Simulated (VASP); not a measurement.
# Co (Im-3m) in VASP: notebook

Co is run at these levels: PBE; tasks: single point.

Program: VASP 6.6.1. These are calculated values, not measurements. Logs are shortened: lines on timing, memory, paths and dates and some standing lists are left out, and cuts for length are marked.

## 1. The cell of the first run

The structure is cubic, space group Im-3m (No. 229). Conventional cell: a = 2.453 Å, b = 2.453 Å, c = 2.453 Å, α = 90.00°, β = 90.00°, γ = 90.00°. Within 2.8 Å of Co (site symmetry m-3m) lie 14 Co at 2.12 to 2.45 Å.

## 2. Single point, PBE (volume scaled by 0.7)

Input file INCAR:

```
PREC = Accurate
ENCUT = 520
EDIFF = 1E-7
ISMEAR = -1
SIGMA = 0.05
LREAL = False
LASPH = True
NELM = 60
ALGO = Normal
ISIF = 2
LWAVE = False
LCHARG = True
GGA = PE
LELF = True
LVHAR = True
NBANDS = 10
```

Input file KPOINTS:

```
Automatic mesh
0
Gamma
  21 21 21
```

Input file POSCAR:

```
Co
1.0
   -1.2266209928      1.2266209928      1.2266209928
    1.2266209928     -1.2266209928      1.2266209928
    1.2266209928      1.2266209928     -1.2266209928
Co
1
Direct
    0.0000000000      0.0000000000      0.0000000000
```

Potentials or basis: VASP PAW PBE potentials, release 64 (Co).

The run is started by

```console
$ cat potpaw_PBE.64/Co/POTCAR > POTCAR
$ mpirun -np 1 vasp_std > vasp.out
```

OUTCAR:

```text
PREC = Accurate
   ENCUT = 520
   EDIFF = 1E-7
   ISMEAR = -1
   LREAL = False
   LASPH = True
   NELM = 60
   ISIF = 2
   GGA = PE

 ion  position               nearest neighbor table
   1  0.000  0.000  0.000-

  LATTYP: Found a body centered cubic cell.
 ALAT       =     2.4532419856

  Lattice vectors:

 A1 = (  -1.2266209928,   1.2266209928,   1.2266209928)
 A2 = (   1.2266209928,  -1.2266209928,   1.2266209928)
 A3 = (   1.2266209928,   1.2266209928,  -1.2266209928)

Analysis of symmetry for initial positions (statically):
=====================================================================
 Subroutine PRICEL returns:
 Original cell was already a primitive cell.

 Routine SETGRP: Setting up the symmetry group for a
 body centered cubic supercell.

 Subroutine GETGRP returns: Found 48 space group operations
 (whereof 48 operations were pure point group operations)
 out of a pool of 48 trial point group operations.

The static configuration has the point symmetry O_h .

Analysis of symmetry for dynamics (positions and initial velocities):
=====================================================================
 Subroutine PRICEL returns:
 Original cell was already a primitive cell.

 Routine SETGRP: Setting up the symmetry group for a
 body centered cubic supercell.

 Subroutine GETGRP returns: Found 48 space group operations
 (whereof 48 operations were pure point group operations)
 out of a pool of 48 trial point group operations.

The dynamic configuration has the point symmetry O_h .

 Subroutine INISYM returns: Found 48 space group operations
 (whereof 48 operations are pure point group operations),
 and found     1 'primitive' translations

----------------------------------------------------------------------------------------

                                     Primitive cell

  volume of cell :       7.3823

  direct lattice vectors                    reciprocal lattice vectors
    -1.226620993  1.226620993  1.226620993     0.000000000  0.407623873  0.407623873
     1.226620993 -1.226620993  1.226620993     0.407623873  0.000000000  0.407623873
     1.226620993  1.226620993 -1.226620993     0.407623873  0.407623873  0.000000000

  length of vectors
     2.124569881  2.124569881  2.124569881     0.576467210  0.576467210  0.576467210

  position of ions in fractional coordinates (direct lattice)
     0.000000000  0.000000000  0.000000000

  ion indices of the primitive-cell ions
   primitive index   ion index
                 1           1

----------------------------------------------------------------------------------------

 KPOINTS: Automatic mesh

Automatic generation of k-mesh.
 Grid dimensions read from file:
 generate k-points for:   21   21   21

 Generating k-lattice:

  Cartesian coordinates                     Fractional coordinates (reciprocal lattice)
     0.000000000  0.019410661  0.019410661     0.047619048  0.000000000  0.000000000
     0.019410661  0.000000000  0.019410661     0.000000000  0.047619048  0.000000000
     0.019410661  0.019410661  0.000000000     0.000000000  0.000000000  0.047619048

  Length of vectors
     0.027450820  0.027450820  0.027450820

  Shift w.r.t. Gamma in fractional coordinates (k-lattice)
     0.000000000  0.000000000  0.000000000

 Subroutine IBZKPT returns following result:
 ===========================================

 Found    286 irreducible k-points:

 Following reciprocal coordinates:
            Coordinates               Weight
  0.000000  0.000000  0.000000      1.000000
  0.047619  0.000000  0.000000     12.000000
  0.095238  0.000000  0.000000     12.000000
  0.142857  0.000000  0.000000     12.000000
  0.190476  0.000000  0.000000     12.000000
  0.238095  0.000000  0.000000     12.000000
[... 16 lines left out ...]
  0.142857  0.095238  0.000000     48.000000
  0.190476  0.095238  0.000000     48.000000
 [... further k-points ...]
   k-points           NKPTS =    286   k-points in BZ     NKDIM =    286   number of bands    NBANDS=     10
   number of dos      NEDOS =    301   number of ions     NIONS =      1
   total plane-waves  NPLWV =   4096
   dimension x,y,z NGX =    16 NGY =   16 NGZ =   16
   dimension x,y,z NGXF=    32 NGYF=   32 NGZF=   32
   ions per type =               1
   NGX,Y,Z   is equivalent  to a cutoff of  12.52, 12.52, 12.52 a.u.
   NGXF,Y,Z  is equivalent  to a cutoff of  25.04, 25.04, 25.04 a.u.
 SYSTEM =  unknown system
   PREC   = accura    normal or accurate (medium, high low for compatibility)
   ISTART =      0    job   : 0-new  1-cont  2-samecut
   ICHARG =      2    charge: 1-file 2-atom 10-const
   ISPIN  =      1    spin polarized calculation?
   LNONCOLLINEAR =      F non collinear calculations
   LSORBIT =      F    spin-orbit coupling
   LASPH  =      T    aspherical Exc in radial PAW
   ENCUT  =  520.0 eV  38.22 Ry    6.18 a.u.   3.95  3.95  3.95*2*pi/ulx,y,z
   NELM   =     60;   NELMIN=  2; NELMDL= -5     # of ELM steps
   EDIFF  = 0.1E-06   stopping-criterion for ELM
   LREAL  =      F    real-space projection
   EDIFFG = 0.1E-05   stopping-criterion for IOM
   NSW    =      0    number of steps for IOM
   IBRION =     -1    ionic relax: 0-MD 1-quasi-New 2-CG
   NFREE  =      0    steps in history (QN), initial steepest desc. (CG)
   ISIF   =      2    stress and relaxation
   ISYM   =      2    0-nonsym 1-usesym 2-fastsym
   POTIM  = 0.5000    time-step for ionic-motion
   TEBEG  =    0.0;   TEEND  =   0.0 temperature during run
   PSTRESS=    0.0 pullay stress
   NELECT =       9.0000    total number of electrons
   NUPDOWN=      -1.0000    fix difference up-down
   EMIN   =  10.00;   EMAX   =-10.00  energy-range for DOS
   EFERMI =   0.00;   METHOD = LEGACY
   ISMEAR =    -1;   SIGMA  =   0.05  broadening in eV -4-tet -1-fermi 0-gaus
   EFERMI_NEDOS =   21; number of points for ismear=-14 and -15
   IALGO  =     38    algorithm
   IMIX   =      4    mixing-type and parameters
     AMIX     =   0.40;   BMIX     =  1.00
     AMIX_MAG =   1.60;   BMIX_MAG =  1.00
  volume/ion in A,a.u.               =       7.38        49.82
  Fermi-wavevector in a.u.,A,eV,Ry     =   1.748874  3.304893 41.614256  3.058562
  Thomas-Fermi vector in A             =   2.819897
   LORBIT       =      0    0 simple, 1 ext, 2 COOP (PROOUT), +10 PAW based schemes
   GGA     = PE    functional components
   LHFCALC =     F    Hartree Fock is set to
   AEXX    =    0.0000 exact exchange contribution
   IVDW    =     0    specifies the selected vdW correction
   LEPSILON=     F    determine dielectric tensor
   LRPA    =     F    only Hartree local field effects (RPA)
 non-spin polarized calculation
  energy-cutoff  :      520.00
  volume of cell :        7.38
 maximum number of plane-waves:       212
   NGX =  7   NGY =  7   NGZ =  7

 number of electron       9.0000011 magnetization

 Free energy of the ion-electron system (eV)
  ---------------------------------------------------
  ext. energy  EPLUGINS =         0.00000000
  ---------------------------------------------------
  free energy    TOTEN  =        -5.26707451 eV

  energy without entropy =       -5.24500378  energy(sigma->0) =       -5.25603914

 E-fermi :  17.0888     XC(G=0): -15.8441

 val. band max:       17.0770124173   @ k =  -0.3333   0.3333   0.3333
 cond. band min:      17.0900484235   @ k =  -0.2381   0.2857   0.0476
 fundamental gap:      0.0130360062
 Fermi energy:        17.0887814508

 k-point     1 :       0.0000    0.0000    0.0000
  band No.  band energies     occupation
      1       5.6980      2.00000
      2      14.0431      2.00000
      3      14.0431      2.00000
      4      14.0431      2.00000
      5      16.5865      1.99991
      6      16.5865      1.99991
      7      46.5425      0.00000
      8      46.5425      0.00000
      9      46.5425      0.00000
     10      54.7115      0.00000

 k-point     2 :       0.0476    0.0000    0.0000
  band No.  band energies     occupation
      1       5.8291      2.00000
      2      13.9956      2.00000
      3      14.0373      2.00000
      4      14.1283      2.00000
      5      16.5335      1.99997
      6      16.5901      1.99991
      7      46.0909      0.00000
      8      46.4740      0.00000
      9      46.5958      0.00000
     10      55.1993      0.00000

 k-point     3 :       0.0952    0.0000    0.0000
  band No.  band energies     occupation
      1       6.2144      2.00000
      2      13.8587      2.00000
      3      14.0108      2.00000
      4      14.3797      2.00000
      5      16.3997      2.00000
      6      16.6018      1.99988
      7      44.8787      0.00000
      8      46.1928      0.00000
      9      46.7450      0.00000
     10      54.5187      0.00000

 k-point     4 :       0.1429    0.0000    0.0000
  band No.  band energies     occupation
      1       6.8265      2.00000
      2      13.6485      2.00000
      3      13.9435      2.00000
      4      14.7837      2.00000
      5      16.2515      2.00000
      6      16.6242      1.99982
      7      43.1352      0.00000
      8      45.5571      0.00000
      9      46.9623      0.00000
     10      54.2909      0.00000

 k-point     5 :       0.1905    0.0000    0.0000
  band No.  band energies     occupation
      1       7.6110      2.00000
      2      13.3880      2.00000
      3      13.8373      2.00000
      4      15.3177      2.00000
      5      16.1637      2.00000
      6      16.6599      1.99962
      7      41.0281      0.00000
      8      44.5616      0.00000
      9      47.2117      0.00000
     10      52.8743      0.00000

 k-point     6 :       0.2381    0.0000    0.0000
  band No.  band energies     occupation
      1       8.4653      2.00000
      2      13.1037      2.00000
      3      13.7731      2.00000
      4      15.9482      2.00000
      5      16.1713      2.00000
      6      16.7098      1.99898
      7      38.6959      0.00000
      8      43.3713      0.00000
      9      47.4600      0.00000
     10      50.8690      0.00000

 k-point     7 :       0.2857    0.0000    0.0000
  band No.  band energies     occupation
      1       9.2146      2.00000
      2      12.8220      2.00000
      3      13.9361      2.00000
      4      16.2588      2.00000
      5      16.6306      1.99979
      6      16.7721      1.99645
      7      36.2717      0.00000
      8      42.1712      0.00000
      9      47.6830      0.00000
     10      49.0263      0.00000

 k-point     8 :       0.3333    0.0000    0.0000
  band No.  band energies     occupation
      1       9.6693      2.00000
      2      12.5667      2.00000
      3      14.5160      2.00000
      4      16.3903      2.00000
      5      16.8410      1.98600
      6      17.3080      0.02464
      7      33.8866      0.00000
      8      41.0920      0.00000
      9      47.4121      0.00000
     10      47.8667      0.00000

 k-point     9 :       0.3810    0.0000    0.0000
  band No.  band energies     occupation
      1       9.8174      2.00000
      2      12.3578      2.00000
      3      15.4649      2.00000
      4      16.5393      1.99997
      5      16.9074      1.94827
      6      17.9127      0.00000
      7      31.6888      0.00000
      8      40.2187      0.00000
      9      46.1003      0.00000
     10      48.0050      0.00000
[... 118 lines left out ...]
 k-point    19 :       0.3810    0.0476    0.0000
  band No.  band energies     occupation
      1       9.9000      2.00000
      2      12.2887      2.00000
      3      15.6054      2.00000
      4      16.5576      1.99995
      5      17.1107      0.78449
      6      18.4572      0.00000
      7      30.7431      0.00000
      8      39.6257      0.00000
      9      44.8801      0.00000
     10      48.5757      0.00000

 k-point    20 :       0.4286    0.0476    0.0000
  band No.  band energies     occupation
      1       9.8654      2.00000
      2      12.1778      2.00000
      3      16.2278      2.00000
      4      16.6116      1.99986
      5      17.3799      0.00590
      6      18.9547      0.00000
      7      29.2435      0.00000
      8      39.1783      0.00000
      9      44.2335      0.00000
     10      48.6057      0.00000

 k-point    21 :       0.4762    0.0476    0.0000
  band No.  band energies     occupation
      1       9.8446      2.00000
      2      12.1401      2.00000
      3      16.4528      1.99999
      4      16.5825      1.99992
      5      17.5455      0.00022
      6      19.1658      0.00000
      7      28.6681      0.00000
      8      39.0262      0.00000
      9      44.0087      0.00000
     10      48.6173      0.00000

 k-point    22 :       0.0952    0.0952    0.0000
  band No.  band energies     occupation
      1       7.1816      2.00000
      2      13.6281      2.00000
      3      13.7412      2.00000
      4      15.0862      2.00000
      5      16.1296      2.00000
      6      16.6924      1.99928
      7      42.6751      0.00000
      8      44.2925      0.00000
      9      47.5180      0.00000
     10      52.5374      0.00000

 k-point    23 :       0.1429    0.0952    0.0000
  band No.  band energies     occupation
      1       7.9468      2.00000
      2      13.3960      2.00000
      3      13.5757      2.00000
      4      15.6582      2.00000
      5      16.0270      2.00000
      6      16.7709      1.99654
      7      40.9249      0.00000
      8      43.0117      0.00000
      9      47.8698      0.00000
     10      50.6188      0.00000

 k-point    24 :       0.1905    0.0952    0.0000
  band No.  band energies     occupation
      1       8.7881      2.00000
      2      13.1143      2.00000
      3      13.4624      2.00000
      4      16.0138      2.00000
      5      16.3375      2.00000
      6      16.8647      1.97764
      7      38.7633      0.00000
      8      41.8231      0.00000
      9      47.8399      0.00000
     10      49.1866      0.00000

 [... further k-points ...]
[... 5 lines left out ...]
  --------------------------------------------------------------------------------------
  -------------------------------------------------------------------------------------
  Total        8.8723229      8.8723229      8.8723229      0.0000000      0.0000000      0.0000000
  in kB     1925.5586401   1925.5586401   1925.5586401      0.0000000      0.0000000      0.0000000
  external PRESSURE =    1925.5586401 kB  Pullay stress =       0.0000000 kB

 VOLUME and BASIS-vectors are now :
 -----------------------------------------------------------------------------
  energy-cutoff  :      520.00
  volume of cell :        7.38
      direct lattice vectors                 reciprocal lattice vectors
    -1.226620993  1.226620993  1.226620993     0.000000000  0.407623873  0.407623873
     1.226620993 -1.226620993  1.226620993     0.407623873  0.000000000  0.407623873
     1.226620993  1.226620993 -1.226620993     0.407623873  0.407623873  0.000000000

 POSITION                                       TOTAL-FORCE (eV/Angst)
 -----------------------------------------------------------------------------------
      0.00000      0.00000      0.00000         0.000000      0.000000      0.000000
 -----------------------------------------------------------------------------------
    total drift:                               -0.000000      0.000000     -0.000000

  FREE ENERGIE OF THE ION-ELECTRON SYSTEM (eV)
  ---------------------------------------------------
  free  energy   TOTEN  =        -5.2670745080 eV

  energy  without entropy=       -5.2450037796  energy(sigma->0) =       -5.25603914
```

Run time: 22 s. Hardware: 1 thread of AMD EPYC 7R43 (Zen 3), shared host; peak memory 0.1 GiB.

What came out:

* Free energy: -5.2671 eV
* Pressure: 192.6 GPa

Caveat: the run has no spin polarisation. Spin polarisation is off, so any magnetic state and its effect on volume and gap are missing.

## 3. Single point, PBE (volume scaled by 0.8)

Input file INCAR:

```
ALGO = Normal
EDIFF = 1E-6
ENCUT = 520
GGA = PE
ISIF = 2
ISMEAR = -1
LASPH = T
LCHARG = F
LREAL = F
LWAVE = F
NBANDS = 10
NELM = 100
PREC = Accurate
SIGMA = 0.05
```

Input file KPOINTS:

```
k-points
0
Gamma
  21 21 21
```

Input file POSCAR:

```
Co
1.0
   -1.2824517723      1.2824517723      1.2824517723
    1.2824517723     -1.2824517723      1.2824517723
    1.2824517723      1.2824517723     -1.2824517723
Co
1
Direct
    0.0000000000      0.0000000000      0.0000000000
```

Potentials or basis: VASP PAW PBE potentials, release 64 (Co).

The run is started by

```console
$ cat potpaw_PBE.64/Co/POTCAR > POTCAR
$ mpirun -np 1 vasp_std > vasp.out
```

Run time: 27 s. Hardware: 1 thread of AMD EPYC 7R43 (Zen 3), shared host; peak memory 0.1 GiB.

The run converged. Its results:

| Property | Result |
| --- | --- |
| Free energy | -6.1537 eV |
| Pressure | 87.8 GPa |

Levels at points of the mesh, in eV from the Fermi level:
```
           k point  band 1  band 2  band 3  band 4  band 5  band 6  band 7  band 8
(0.00, 0.00, 0.00)  -10.44   -2.51   -2.51   -2.51   -0.39   -0.39   28.24   28.24
```

Caveat: the run has no spin polarisation. Spin polarisation is off, so any magnetic state and its effect on volume and gap are missing.
